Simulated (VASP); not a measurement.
Wanted: the native input for a VASP 6.6.1 run.

```yaml
Task: single point
Functional: PBE
Potentials_or_basis: VASP PAW PBE potentials, release 64 (As, Ga_d)
Cutoff: 520 eV
k_mesh: 2 × 2 × 2
Occupations: gaussian, width 0.05 eV
Spin: no spin polarisation
Dipole_correction: no
Further_INCAR_settings: LREAL = Auto; ALGO = Fast; EDIFF = 1e-07; NBANDS = 118
```

The structure of Ga11As12 (a cell with a defect) lies in POSCAR:

```
Ga11As12
1.0
    0.0000000000      8.6166988155      8.6166988155
    5.7444658770      0.0000000000      5.7444658770
    5.7444658770      5.7444658770      0.0000000000
As Ga
12 11
Direct
    0.2444187786      0.3752935514      0.3730191885
    0.2508480970      0.3892026775      0.8712032776
    0.2357258903      0.8865283751      0.3542146552
    0.2425021513      0.8958427311      0.8909505443
    0.5763176950      0.3727282999      0.3728397114
    0.5862346019      0.3761825810      0.8776234567
    0.5616866277      0.8626839477      0.3950859050
    0.6080990078      0.8753172371      0.8644206627
    0.9201556385      0.3211423028      0.3762513428
    0.9265062144      0.3779115494      0.8829788719
    0.8958380309      0.8359272390      0.3137011410
    0.9209168348      0.8977995710      0.9666757744
    0.0384527772      0.0345349775      0.2084897057
   -0.0084036244      0.5329539013      0.0080864785
   -0.0042816281      0.4618346695      0.5065399573
    0.3589574228      0.0039723449     -0.0187514387
    0.3092266606      0.0024959675      0.5106110930
    0.3334627984      0.5172191051     -0.0054937222
    0.3245026964      0.5114035078      0.4935001897
    0.6774879365     -0.0063360982      0.0201937835
    0.6550035717     -0.0036749283      0.4947762874
    0.6775868723      0.4962254213     -0.0048573707
    0.6687551258      0.4828112064      0.4979403762
```

This cell differs from its parent crystal: atoms taken out.

One way to write it, as run:

INCAR

```
SYSTEM = Ga11As12
  PREC = Accurate
  ENCUT = 520
  EDIFF = 1E-7
  ISMEAR = 0
  SIGMA = 0.05
  LREAL = Auto
  LASPH = .True.
  NELM = 60
  ALGO = Fast
  ISIF = 2
  LWAVE = .False.
  LCHARG = .True.
  GGA = PE
  LELF = .True.
  LVHAR = .True.
  NBANDS = 118
```

KPOINTS

```
Automatic mesh
0
Gamma
  2 2 2
  0 0 0
```

Potentials or basis: VASP PAW PBE potentials, release 64 (As, Ga_d).

Launch:

```console
$ cat potpaw_PBE.64/As/POTCAR potpaw_PBE.64/Ga_d/POTCAR > POTCAR
$ mpirun -np 1 vasp_std > vasp.out
```

It gave:

The pressure is -1.3 GPa and the largest force is 0.098 eV/Å. The band gap on the k mesh is zero (an odd number of electrons rules out a gap without spin polarisation).

Caveat: the k points lie up to 0.47 Å⁻¹ apart, too coarse for converged energies and pressures of a metal; the cell differs from its parent crystal (atoms taken out); an odd number of electrons without spin polarisation forces a metal; a magnetic or distorted state may lie lower.

Wall time 24 min on 1 thread of Oxide Virtual Turin-like Processor, on a shared host, peak memory 0.81 GiB.
